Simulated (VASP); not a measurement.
Wanted: the native input for a VASP 6.6.1 run.

```
Task                   : single point
Functional             : PBE
Potentials or basis    : VASP PAW PBE potentials, release 64 (Y_sv, Nb_sv)
Cutoff                 : 500 eV
k mesh                 : 6 × 6 × 6
Occupations            : gaussian, width 0.1 eV
Spin                   : no spin polarisation
Dipole correction      : no
Further INCAR settings : ALGO = Normal; EDIFF = 1e-06; NBANDS = 19
```

The structure of YNb lies in POSCAR:

```
YNb
1.0
    3.6171118387      0.0000000000      0.0000000000
    0.0000000000      3.6171118387      0.0000000000
    0.0000000000      0.0000000000      3.6171118387
Y Nb
1 1
Direct
    0.0000000000      0.0000000000      0.0000000000
    0.5000000000      0.5000000000      0.5000000000
```

The cell was generated, and may not be a known phase.

These files were run (other wordings do the same):

INCAR

```
PREC = Accurate
ENCUT = 500
EDIFF = 1E-6
ISMEAR = 0
SIGMA = 0.1
LREAL = F
LASPH = T
NELM = 120
ALGO = Normal
ISIF = 2
LWAVE = F
LCHARG = T
GGA = PE
LELF = T
LVHAR = T
NBANDS = 19
GGA_COMPAT = F
```

KPOINTS

```
Automatic mesh
0
Gamma
  6 6 6
```

Potentials or basis: VASP PAW PBE potentials, release 64 (Y_sv, Nb_sv).

The run is started by

```sh
$ cat potpaw_PBE.64/Y_sv/POTCAR potpaw_PBE.64/Nb_sv/POTCAR > POTCAR
$ mpirun -np 1 vasp_std > vasp.out
```

It gave:

```json
{
 "Pressure": "-0.2 GPa",
 "Band gap on the k mesh": "zero (bands 12 and 13 overlap by 1.19 eV)"
}
```

Wall time 19 s on 1 thread of Intel Xeon 8481C (shared host), peak memory 0.18 GiB.
